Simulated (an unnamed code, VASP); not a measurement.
## Two plane-wave programs on BiO

```xyz
2
Lattice="1.9999 1.1546 3.1223 -1.9999 1.1546 3.1223 0.0000 -2.3093 3.1223" Properties=species:S:1:pos:R:3 pbc="T T T"
Bi    0.0000    0.0000    0.0681
O     0.0000    0.0000    2.5078
```

Alike in both runs: task single point; functional PBE; dispersion D3(BJ); k mesh 6 × 6 × 6; occupations gaussian, width 0.1 eV; no spin polarisation.

|  | VASP | unnamed code |
| --- | --- | --- |
| version | VASP 6.6.1 | unnamed code |
| potentials or method | VASP PAW PBE potentials, release 64 (Bi_d, O), cutoff 600 eV | scalar-relativistic, plane waves, PAW |
| valence electrons in the cell | 21 | 21 |

```csv
,VASP,unnamed code,unnamed code less VASP
gap on the k mesh at the Fermi level (eV),none,none,-
pressure (GPa),-1.5,-1.5,+0.03
"traceless stress, the component that is largest in VASP (GPa)",-0.11,-0.10,+0.013
rms of the force components (eV/Å),0.030,0.029,-0.0008
```

Atom by atom the forces differ by 0.001 eV/Å (rms over components). A gap of «none» marks a metal or a gap that the smearing closes.

Neither program's run includes spin-orbit coupling.

Run times:

- unnamed code: 6.5 s of wall time on 1 thread (processor not recorded), started by `dft run input.yaml --threads 1 --pin off --max-ram 1331MiB --backend cpu --events-out ev --progress --plain --runs-dir out`.

Each run was timed once on a host shared with other jobs, which can slow it. A time includes anything else that the run computed. The unnamed code was a development build.
